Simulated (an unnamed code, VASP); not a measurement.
One calculation of Pb, two programs

Contents of INCAR:

```
SYSTEM = Pb
PREC = Accurate ; ENCUT = 500
EDIFF = 1E-7 ; ISMEAR = 0
SIGMA = 0.1 ; LREAL = .FALSE.
LASPH = .TRUE. ; NELM = 120
ALGO = Normal ; ISIF = 3
LWAVE = .FALSE. ; LCHARG = .FALSE.
GGA = PE ; IBRION = 2
NSW = 90 ; EDIFFG = -0.025
GGA_COMPAT = .FALSE. ; NELMIN = 4
```

KPOINTS

```
Automatic mesh
0
G
  12 12 12
  0 0 0
```

Contents of POSCAR:

```
Pb
1.0
    0.0000000000      2.5352839711      2.5352839711
    2.5352839711      0.0000000000      2.5352839711
    2.5352839711      2.5352839711      0.0000000000
Pb
1
Direct
    0.0000000000      0.0000000000      0.0000000000
```

Input for the unnamed code:

```yaml
crystal:
  lattice:
    - [0.0, 2.5352839711, 2.5352839711]
    - [2.5352839711, 0.0, 2.5352839711]
    - [2.5352839711, 2.5352839711, 0.0]
  atoms:
    - { symbol: Pb, position: [0.0, 0.0, 0.0] }
basis:
  ecutwfc: 420
kpoints:
  mp_grid: { grid: [12, 12, 12] }
hamiltonian:
  xc: pbe
scf:
  occupations: { method: gaussian, width: 0.1 }
output:
  forces: true
  stress: true
  eigenvalues: true
relax:
  adjacent_minimum: "off"
  f_tol: 0.025
  max_steps: 70
  cell: { stress_tol: 0.12 }
```

Alike in both runs: task relaxation of cell and atoms; functional PBE; k mesh 12 × 12 × 12; occupations gaussian, width 0.1 eV; no spin polarisation.

```csv
,VASP,unnamed code
version,VASP 6.6.1,unnamed code
potentials or method,"VASP PAW PBE potentials, release 64 (Pb_d), cutoff 500 eV","scalar-relativistic, plane waves, PAW"
valence electrons in the cell,14,14
```

|  | VASP | unnamed code | unnamed code less VASP |
| --- | --- | --- | --- |
| gap on the k mesh at the Fermi level, each at its own relaxed structure (eV) | none | none | - |
| relaxed volume (Å³/atom) | 32.11 | 32.25 | +0.138 |
| relaxed length of the cell vector where the two differ most (Å) | 3.568 | 3.573 | +0.0051 |

A gap of «none» marks a metal or a gap that the smearing closes.

Spin-orbit coupling is off throughout.

Run times:

- unnamed code: 3.1 s of wall time on 2 threads of an Arm Neoverse V1, started by `dft run input.yaml --threads 2 --pin off --max-ram 5120MiB --backend cpu --events-out ev --progress --plain --runs-dir out`.

Each run was timed once on a shared host, so it is rough. The unnamed code's time covers its whole relaxation, of 3 steps. The unnamed code was a development build. These times show the scale of the cost.
